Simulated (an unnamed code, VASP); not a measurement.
## HfO2 in VASP and in the unnamed code

INCAR

```
SYSTEM = HfO2
PREC     = Accurate       ! precision mode
ENCUT    = 520            ! plane-wave cutoff, eV
EDIFF    = 1E-6           ! SCF threshold, eV
ISMEAR   = 0              ! smearing method
SIGMA    = 0.1            ! smearing width, eV
LREAL    = .False.        ! projectors in reciprocal space
LASPH    = .True.         ! aspherical terms in the spheres
NELM     = 60             ! most SCF steps
ALGO     = Normal         ! electronic algorithm
ISIF     = 2              ! what is computed and relaxed
LWAVE    = .False.        ! write WAVECAR
LCHARG   = .True.         ! write CHGCAR
GGA      = PE             ! functional
LELF     = .True.         ! ELF
LVHAR    = .True.       
NBANDS   = 31             ! bands
```

The input KPOINTS:

```
Automatic mesh
0
Gamma
  6 6 6
  0 0 0
```

Contents of POSCAR:

```
HfO2
1.0
    0.0000000000     -2.5488307096     -2.5488307096
   -2.5488307096      0.0000000000     -2.5488307096
    2.5488307096      2.5488307096     -5.0976614192
Hf O
2 4
Direct
    0.5000000000      0.5000000000      0.5000000000
    1.0000000000      1.0000000000      1.0000000000
    0.8750000000      0.8750000000      0.3750000000
    0.3750000000      0.3750000000      0.8750000000
    0.6250000000      0.6250000000      0.1250000000
    0.1250000000      0.1250000000      0.6250000000
```

Input for the unnamed code:

```yaml
crystal:
  lattice:
    - [0.0, -2.5488307096, -2.5488307096]
    - [-2.5488307096, 0.0, -2.5488307096]
    - [2.5488307096, 2.5488307096, -5.0976614192]
  atoms:
    - { symbol: Hf, position: [0.5, 0.5, 0.5] }
    - { symbol: Hf, position: [1.0, 1.0, 1.0] }
    - { symbol: O, position: [0.875, 0.875, 0.375] }
    - { symbol: O, position: [0.375, 0.375, 0.875] }
    - { symbol: O, position: [0.625, 0.625, 0.125] }
    - { symbol: O, position: [0.125, 0.125, 0.625] }
basis:
  ecutwfc: 420
kpoints:
  mp_grid: { grid: [6, 6, 6] }
hamiltonian:
  xc: pbe
scf:
  occupations: { method: gaussian, width: 0.1 }
  lower_state_search: "off"
output:
  forces: true
  stress: true
  eigenvalues: true
```

Alike in both runs: task single point; functional PBE; k mesh 6 × 6 × 6; occupations gaussian, width 0.1 eV; no spin polarisation.

|  | VASP | unnamed code |
| --- | --- | --- |
| version | VASP 6.6.1 | unnamed code |
| potentials or method | VASP PAW PBE potentials, release 64 (Hf_pv, O) | scalar-relativistic, plane waves, PAW |
| plane-wave cutoff (eV) | 520 | 420 |
| valence electrons in the cell | 44 | 76 |

```tsv
	VASP	unnamed code	unnamed code less VASP
gap on the k mesh at the Fermi level (eV)	3.76	3.75	-0.011
least direct gap on the mesh (eV)	3.76	3.75	-0.011
pressure (GPa)	-3.6	0.0	+3.63
```

VASP's potentials hold 44 valence electrons a cell and the unnamed code's 76, so a difference there can come from the potentials and not from the codes.

Spin-orbit coupling is off throughout.

How long it took:

- unnamed code: 9.2 s of wall time on 1 thread of an Arm Neoverse N1, started by `dft run input.yaml --threads 1 --pin off --max-ram 2560MiB --backend cpu --events-out ev --progress --plain --runs-dir out`.

Each time is that of a single run on a shared host, so it is rough. A run may also have computed things that aren't shown. The unnamed code was a development build.
